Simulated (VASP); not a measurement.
# CoSi2 (Fm-3m) in VASP: further runs

The runs below take CoSi2 through single point, with PBEsol.

All numbers are computed with VASP 6.6.1; they aren't measurements. Logs are shortened: lines on timing, memory, paths and dates and some standing lists are left out, and cuts for length are marked.

### Step 1. The cell of the first run

The structure is cubic, space group Fm-3m (No. 225). The conventional cell has a = 5.312 Å, b = 5.312 Å, c = 5.312 Å, α = 90.00°, β = 90.00°, γ = 90.00°. Co (site symmetry m-3m) has 8 Si at 2.30 Å within 3.0 Å. Si (site symmetry -43m) has 4 Co at 2.30 Å and 6 Si at 2.66 Å within 3.0 Å.

### Step 2. Single point, PBEsol

INCAR

```
ALGO     = Normal         # electronic algorithm
EDIFF    = 1E-6           # SCF threshold, eV
ENCUT    = 520            # plane-wave cutoff, eV
GGA      = PS             # functional
ISIF     = 2              # what is computed and relaxed
ISMEAR   = 0              # smearing method
LASPH    = T              # aspherical terms in the spheres
LCHARG   = F              # write CHGCAR
LREAL    = F              # projectors in reciprocal space
LWAVE    = F              # write WAVECAR
NBANDS   = 16             # bands
NELM     = 60             # most SCF steps
PREC     = Accurate       # precision mode
SIGMA    = 0.1            # smearing width, eV
```

KPOINTS

```
k-points
0
Gamma
  14 14 14
```

POSCAR

```
CoSi2
1.0
    0.0000000000      2.6562384320      2.6562384320
    2.6562384320      0.0000000000      2.6562384320
    2.6562384320      2.6562384320      0.0000000000
Co Si
1 2
Direct
    0.0000000000      0.0000000000      0.0000000000
    0.2500000000      0.2500000000      0.2500000000
    0.7500000000      0.7500000000      0.7500000000
```

Potentials or basis: VASP PAW PBE potentials, release 64 (Co, Si).

Run with:

```sh
$ cat potpaw_PBE.64/Co/POTCAR potpaw_PBE.64/Si/POTCAR > POTCAR
$ mpirun -np 1 vasp_std > vasp.out
```

OUTCAR:

```text
EDIFF = 1E-6
   ENCUT = 520
   GGA = PS
   ISIF = 2
   ISMEAR = 0
   LASPH = T
   LREAL = F
   NELM = 60
   PREC = Accurate

 ion  position               nearest neighbor table
   1  0.000  0.000  0.000-   3 2.30   3 2.30   3 2.30   2 2.30   3 2.30   2 2.30   2 2.30   2 2.30

   2  0.250  0.250  0.250-   1 2.30   1 2.30   1 2.30   1 2.30   3 2.66   3 2.66   3 2.66   3 2.66
                             3 2.66   3 2.66
   3  0.750  0.750  0.750-   1 2.30   1 2.30   1 2.30   1 2.30   2 2.66   2 2.66   2 2.66   2 2.66
                             2 2.66   2 2.66

  LATTYP: Found a face centered cubic cell.
 ALAT       =     5.3124768640

  Lattice vectors:

 A1 = (   0.0000000000,   2.6562384320,   2.6562384320)
 A2 = (   2.6562384320,   0.0000000000,   2.6562384320)
 A3 = (   2.6562384320,   2.6562384320,   0.0000000000)

Analysis of symmetry for initial positions (statically):
=====================================================================
 Subroutine PRICEL returns:
 Original cell was already a primitive cell.

 Routine SETGRP: Setting up the symmetry group for a
 face centered cubic supercell.

 Subroutine GETGRP returns: Found 48 space group operations
 (whereof 48 operations were pure point group operations)
 out of a pool of 48 trial point group operations.

The static configuration has the point symmetry O_h .

Analysis of symmetry for dynamics (positions and initial velocities):
=====================================================================
 Subroutine PRICEL returns:
 Original cell was already a primitive cell.

 Routine SETGRP: Setting up the symmetry group for a
 face centered cubic supercell.

 Subroutine GETGRP returns: Found 48 space group operations
 (whereof 48 operations were pure point group operations)
 out of a pool of 48 trial point group operations.

The dynamic configuration has the point symmetry O_h .

 Subroutine INISYM returns: Found 48 space group operations
 (whereof 48 operations are pure point group operations),
 and found     1 'primitive' translations

----------------------------------------------------------------------------------------

                                     Primitive cell

  volume of cell :      37.4827

  direct lattice vectors                    reciprocal lattice vectors
     0.000000000  2.656238432  2.656238432    -0.188236114  0.188236114  0.188236114
     2.656238432  0.000000000  2.656238432     0.188236114 -0.188236114  0.188236114
     2.656238432  2.656238432  0.000000000     0.188236114  0.188236114 -0.188236114

  length of vectors
     3.756488415  3.756488415  3.756488415     0.326034513  0.326034513  0.326034513

  position of ions in fractional coordinates (direct lattice)
     0.000000000  0.000000000  0.000000000
     0.250000000  0.250000000  0.250000000
     0.750000000  0.750000000  0.750000000

  ion indices of the primitive-cell ions
   primitive index   ion index
                 1           1
                 2           2
                 3           3

----------------------------------------------------------------------------------------

 KPOINTS: k-points

Automatic generation of k-mesh.
 Grid dimensions read from file:
 generate k-points for:   14   14   14

 Generating k-lattice:

  Cartesian coordinates                     Fractional coordinates (reciprocal lattice)
    -0.013445437  0.013445437  0.013445437     0.071428571  0.000000000  0.000000000
     0.013445437 -0.013445437  0.013445437     0.000000000  0.071428571  0.000000000
     0.013445437  0.013445437 -0.013445437     0.000000000  0.000000000  0.071428571

  Length of vectors
     0.023288180  0.023288180  0.023288180

  Shift w.r.t. Gamma in fractional coordinates (k-lattice)
     0.000000000  0.000000000  0.000000000

 Subroutine IBZKPT returns following result:
 ===========================================

 Found    104 irreducible k-points:

 Following reciprocal coordinates:
            Coordinates               Weight
  0.000000  0.000000  0.000000      1.000000
  0.071429  0.000000  0.000000      8.000000
  0.142857  0.000000  0.000000      8.000000
  0.214286  0.000000  0.000000      8.000000
  0.285714  0.000000  0.000000      8.000000
  0.357143  0.000000  0.000000      8.000000
[... 16 lines left out ...]
  0.214286  0.142857  0.000000     24.000000
  0.285714  0.142857  0.000000     24.000000
 [... further k-points ...]
   k-points           NKPTS =    104   k-points in BZ     NKDIM =    104   number of bands    NBANDS=     16
   number of dos      NEDOS =    301   number of ions     NIONS =      3
   total plane-waves  NPLWV =  21952
   dimension x,y,z NGX =    28 NGY =   28 NGZ =   28
   dimension x,y,z NGXF=    56 NGYF=   56 NGZF=   56
   ions per type =               1   2
   NGX,Y,Z   is equivalent  to a cutoff of  12.39, 12.39, 12.39 a.u.
   NGXF,Y,Z  is equivalent  to a cutoff of  24.78, 24.78, 24.78 a.u.
 SYSTEM =  unknown system
   PREC   = accura    normal or accurate (medium, high low for compatibility)
   ISTART =      0    job   : 0-new  1-cont  2-samecut
   ICHARG =      2    charge: 1-file 2-atom 10-const
   ISPIN  =      1    spin polarized calculation?
   LNONCOLLINEAR =      F non collinear calculations
   LSORBIT =      F    spin-orbit coupling
   LASPH  =      T    aspherical Exc in radial PAW
   ENCUT  =  520.0 eV  38.22 Ry    6.18 a.u.   6.98  6.98  6.98*2*pi/ulx,y,z
   NELM   =     60;   NELMIN=  2; NELMDL= -5     # of ELM steps
   EDIFF  = 0.1E-05   stopping-criterion for ELM
   LREAL  =      F    real-space projection
   EDIFFG = 0.1E-04   stopping-criterion for IOM
   NSW    =      0    number of steps for IOM
   IBRION =     -1    ionic relax: 0-MD 1-quasi-New 2-CG
   NFREE  =      0    steps in history (QN), initial steepest desc. (CG)
   ISIF   =      2    stress and relaxation
   ISYM   =      2    0-nonsym 1-usesym 2-fastsym
   POTIM  = 0.5000    time-step for ionic-motion
   TEBEG  =    0.0;   TEEND  =   0.0 temperature during run
   PSTRESS=    0.0 pullay stress
   NELECT =      17.0000    total number of electrons
   NUPDOWN=      -1.0000    fix difference up-down
   EMIN   =  10.00;   EMAX   =-10.00  energy-range for DOS
   EFERMI =   0.00;   METHOD = LEGACY
   ISMEAR =     0;   SIGMA  =   0.10  broadening in eV -4-tet -1-fermi 0-gaus
   EFERMI_NEDOS =   21; number of points for ismear=-14 and -15
   IALGO  =     38    algorithm
   IMIX   =      4    mixing-type and parameters
     AMIX     =   0.40;   BMIX     =  1.00
     AMIX_MAG =   1.60;   BMIX_MAG =  1.00
  volume/ion in A,a.u.               =      12.49        84.32
  Fermi-wavevector in a.u.,A,eV,Ry     =   1.257807  2.376911 21.525492  1.582079
  Thomas-Fermi vector in A             =   2.391448
   LORBIT       =      0    0 simple, 1 ext, 2 COOP (PROOUT), +10 PAW based schemes
   GGA     = PS    functional components
   LHFCALC =     F    Hartree Fock is set to
   AEXX    =    0.0000 exact exchange contribution
   IVDW    =     0    specifies the selected vdW correction
   LEPSILON=     F    determine dielectric tensor
   LRPA    =     F    only Hartree local field effects (RPA)
 non-spin polarized calculation
 Gauss-broadening in eV      SIGMA  =   0.10
  energy-cutoff  :      520.00
  volume of cell :       37.48
 maximum number of plane-waves:      1026
   NGX = 13   NGY = 13   NGZ = 13

 number of electron      17.0000005 magnetization

 Free energy of the ion-electron system (eV)
  ---------------------------------------------------
  ext. energy  EPLUGINS =         0.00000000
  ---------------------------------------------------
  free energy    TOTEN  =       -20.98440149 eV

  energy without entropy =      -20.97927081  energy(sigma->0) =      -20.98183615

 E-fermi :  10.3463     XC(G=0): -11.9678

 val. band max:       10.2592523267   @ k =   0.4286   0.0714   0.0000
 cond. band min:      10.3478228000   @ k =   0.4286   0.2143   0.0714
 fundamental gap:      0.0885704733
 Fermi energy:        10.3462862929

 k-point     1 :       0.0000    0.0000    0.0000
  band No.  band energies     occupation
      1      -2.9803      2.00000
      2       6.1376      2.00000
      3       6.1376      2.00000
      4       6.1376      2.00000
      5       8.3430      2.00000
      6       8.3430      2.00000
[... 8 lines left out ...]
     15      16.0937      0.00000
     16      16.0937      0.00000

 k-point     2 :       0.0714    0.0000    0.0000
  band No.  band energies     occupation
      1      -2.9013      2.00000
      2       5.9512      2.00000
      3       6.1659      2.00000
      4       6.1659      2.00000
      5       8.3183      2.00000
      6       8.3183      2.00000
[... 8 lines left out ...]
     15      15.8069      0.00000
     16      15.9428      0.00000

 k-point     3 :       0.1429    0.0000    0.0000
  band No.  band energies     occupation
      1      -2.6651      2.00000
      2       5.4363      2.00000
      3       6.2455      2.00000
      4       6.2455      2.00000
      5       8.2591      2.00000
      6       8.2591      2.00000
[... 8 lines left out ...]
     15      15.7072      0.00000
     16      16.3789      0.00000

 k-point     4 :       0.2143    0.0000    0.0000
  band No.  band energies     occupation
      1      -2.2753      2.00000
      2       4.6771      2.00000
      3       6.3595      2.00000
      4       6.3595      2.00000
      5       8.2054      2.00000
      6       8.2054      2.00000
[... 8 lines left out ...]
     15      16.5336      0.00000
     16      17.4518      0.00000
[... 324 lines left out ...]
 k-point    22 :       0.1429    0.1429    0.0000
  band No.  band energies     occupation
      1      -2.5601      2.00000
      2       5.5270      2.00000
      3       6.1629      2.00000
      4       6.1629      2.00000
      5       7.9274      2.00000
      6       8.4503      2.00000
[... 8 lines left out ...]
     15      16.8534      0.00000
     16      16.8534      0.00000

 k-point    23 :       0.2143    0.1429    0.0000
  band No.  band energies     occupation
      1      -2.2739      2.00000
      2       5.0994      2.00000
      3       6.2028      2.00000
      4       6.2422      2.00000
      5       7.6989      2.00000
      6       8.4893      2.00000
[... 8 lines left out ...]
     15      17.7394      0.00000
     16      17.8694      0.00000

 k-point    24 :       0.2857    0.1429    0.0000
  band No.  band energies     occupation
      1      -1.8370      2.00000
      2       4.4079      2.00000
      3       6.2826      2.00000
      4       6.3535      2.00000
      5       7.5015      2.00000
      6       8.5283      2.00000
[... 8 lines left out ...]
     15      18.7538      0.00000
     16      19.0389      0.00000

 [... further k-points ...]

------------------------ aborting loop because EDIFF is reached ----------------------------------------

  FORCE on cell =-STRESS in cart. coord.  units (eV):
  Direction    XX          YY          ZZ          XY          YZ          ZX
  --------------------------------------------------------------------------------------
  -------------------------------------------------------------------------------------
  Total        0.0065771      0.0065771      0.0065771     -0.0000000      0.0000000     -0.0000000
  in kB        0.2811364      0.2811364      0.2811364     -0.0000000      0.0000000     -0.0000000
  external PRESSURE =       0.2811364 kB  Pullay stress =       0.0000000 kB

 VOLUME and BASIS-vectors are now :
 -----------------------------------------------------------------------------
  energy-cutoff  :      520.00
  volume of cell :       37.48
      direct lattice vectors                 reciprocal lattice vectors
     0.000000000  2.656238432  2.656238432    -0.188236114  0.188236114  0.188236114
     2.656238432  0.000000000  2.656238432     0.188236114 -0.188236114  0.188236114
     2.656238432  2.656238432  0.000000000     0.188236114  0.188236114 -0.188236114

 POSITION                                       TOTAL-FORCE (eV/Angst)
 -----------------------------------------------------------------------------------
      0.00000      0.00000      0.00000         0.000000     -0.000000     -0.000000
      1.32812      1.32812      1.32812         0.000000     -0.000000      0.000000
      3.98436      3.98436      3.98436        -0.000000      0.000000      0.000000
 -----------------------------------------------------------------------------------
    total drift:                               -0.000000     -0.000000      0.000000

  FREE ENERGIE OF THE ION-ELECTRON SYSTEM (eV)
  ---------------------------------------------------
  free  energy   TOTEN  =       -20.9844014909 eV

  energy  without entropy=      -20.9792708108  energy(sigma->0) =      -20.98183615
```

It took 84 s on 1 thread of Intel Xeon 8259CL, shared host; peak memory 0.2 GiB.

Results:

```
Free energy            : -20.9844 eV
Pressure               : 0.0 GPa
Band gap on the k mesh : zero (an odd number of electrons rules out a gap without spin polarisation)
```

Levels at points of the mesh, in eV from the Fermi level:
```
           k point  band 5  band 6  band 7  band 8  band 9  band 10  band 11  band 12  band 13  band 14
(0.00, 0.00, 0.00)   -2.00   -2.00    1.02    3.42    3.42     3.42     3.51     3.51     3.51     5.75
(0.50, 0.00, 0.00)   -2.26   -1.72   -1.72   -0.49   -0.49     2.72     3.48     3.48     4.55    10.45
(0.50, 0.50, 0.00)   -3.74   -2.06   -2.06   -2.02   -1.40     1.67     2.87     8.60     9.83     9.83
```

Caveat: the PAW data sets were made with another functional, which shifts forces and pressure a little; the run has no spin polarisation.

(Continued in part 2 of 3.)
